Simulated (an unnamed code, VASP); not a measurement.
**Two plane-wave programs on AlAs**

```
CELL_PARAMETERS angstrom
0.00000 2.83892 2.83892
2.83892 0.00000 2.83892
2.83892 2.83892 0.00000
ATOMIC_POSITIONS crystal
Al 0.00000 0.00000 0.00000
As 0.25000 0.25000 0.25000
```

Alike in both runs: task single point; functional PBE; k mesh 8 × 8 × 8; occupations fermi-dirac, width 0.02 eV; no spin polarisation.

```csv
,VASP,unnamed code
version,VASP 6.6.1,unnamed code
potentials or method,"VASP PAW PBE potentials, release 64 (Al, As)","plane waves, PAW"
plane-wave cutoff (eV),520,420
valence electrons in the cell,8,18
```

|  | VASP | unnamed code | unnamed code less VASP |
| --- | --- | --- | --- |
| gap on the k mesh at the Fermi level (eV) | 1.45 | 1.46 | +0.010 |
| pressure (GPa) | 2.1 | 1.9 | -0.18 |

VASP's potentials hold 8 valence electrons a cell and the unnamed code's 18, so a difference there can come from the potentials and not from the codes.
